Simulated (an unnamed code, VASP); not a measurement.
# One calculation of OsIBr, two programs

```
CELL_PARAMETERS angstrom
3.75332 0.00000 0.00000
-1.87666 3.25047 0.00000
0.00000 0.00000 30.91191
ATOMIC_POSITIONS crystal
Os 0.33333 0.66667 0.28452
Br 0.66667 0.33333 0.34688
I 0.66667 0.33333 0.24206
```

Alike in both runs: task single point; functional PBE; k mesh 12 × 12 × 1; no spin polarisation.

|  | VASP | unnamed code |
| --- | --- | --- |
| version | VASP 6.6.1 | unnamed code |
| potentials or method | VASP PAW PBE potentials, release 64 (Os, Br, I) | plane waves, PAW |
| plane-wave cutoff (eV) | 520 | 420 |
| occupations | gaussian, width 0.01 eV | fixed |
| valence electrons in the cell | 22 | 40 |

VASP gave:

* gap on the k mesh at the Fermi level (eV): 0.59
* rms of the force components (eV/Å): 0.074

Problem. What did the unnamed code give for the same quantities?

Solution. gap on the k mesh at the Fermi level (eV): 0.59; rms of the force components (eV/Å): 0.078.

Atom by atom the forces differ by 0.008 eV/Å (rms over components). VASP's potentials hold 22 valence electrons a cell and the unnamed code's 40, so a difference there can come from the potentials and not from the codes.

Spin-orbit coupling is off throughout.

How long it took:

|  | VASP | unnamed code |
| --- | --- | --- |
| wall time | not given | 12 s |
| run on | 1 core | 2 threads |
| processor | Intel Xeon Platinum 8259CL (Skylake/Cascade Lake) | Arm Neoverse V1 |
| launch command | `mpirun -np 1 vasp_std > vasp.out` | `dft run input.yaml --threads 2 --pin off --max-ram 2764MiB --backend cpu --events-out ev --progress --plain --runs-dir out` |

Each run was timed once on a shared host, so it is rough. A time includes anything else that the run computed. The unnamed code was a development build. These times show the scale of the cost.
